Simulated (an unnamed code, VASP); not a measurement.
C: VASP beside the unnamed code

```
CELL_PARAMETERS angstrom
-2.12942 -1.22943 0.00886
1.39503 0.00000 -3.63240
4.98094 -9.01583 1.79256
ATOMIC_POSITIONS crystal
C 0.81109 0.13329 0.06667
C 0.34442 0.23329 0.26667
C 0.87776 0.33329 0.46667
C 0.41109 0.43329 0.66667
C 0.94442 0.53329 0.86667
C 0.45558 0.56671 0.93333
C 0.32224 0.16671 0.13333
C 0.85558 0.26671 0.33333
C 0.38891 0.36671 0.53333
C 0.92224 0.46671 0.73333
```

Alike in both runs: task single point; functional PBEsol; k mesh 11 × 7 × 3; occupations gaussian, width 0.05 eV; no spin polarisation.

```csv
,VASP,unnamed code
version,VASP 6.6.1,unnamed code
potentials or method,"VASP PAW PBE potentials, release 64 (C)","scalar-relativistic, plane waves, PAW"
plane-wave cutoff (eV),520,420
valence electrons in the cell,40,40
```

|  | VASP | unnamed code | unnamed code less VASP |
| --- | --- | --- | --- |
| gap on the k mesh at the Fermi level (eV) | none | none | - |
| pressure (GPa) | -1.5 | -2.1 | -0.59 |
| traceless stress, the component that is largest in VASP (GPa) | -6.42 | -6.41 | +0.007 |
| rms of the force components (eV/Å) | 0.532 | 0.535 | +0.0029 |

VASP's potentials were made for PBE, not for PBEsol. Atom by atom the forces differ by 0.015 eV/Å (rms over components). A gap of «none» marks a metal or a gap that the smearing closes.

Cost of the runs:

|  | VASP | unnamed code |
| --- | --- | --- |
| wall time | not given | 14 s |
| run on | 1 core | 2 threads |
| processor | virtual AMD Turin | AMD EPYC 7R43 (Zen 3) |
| launch command | `mpirun -np 1 vasp_std > vasp.out` | `dft run input.yaml --threads 2 --pin off --max-ram 5120MiB --backend cpu --events-out ev --progress --plain --runs-dir out` |

Each run was timed once on a host shared with other jobs, which can slow it. A run may also have computed things that aren't shown. The unnamed code was a development build. These times show the scale of the cost.
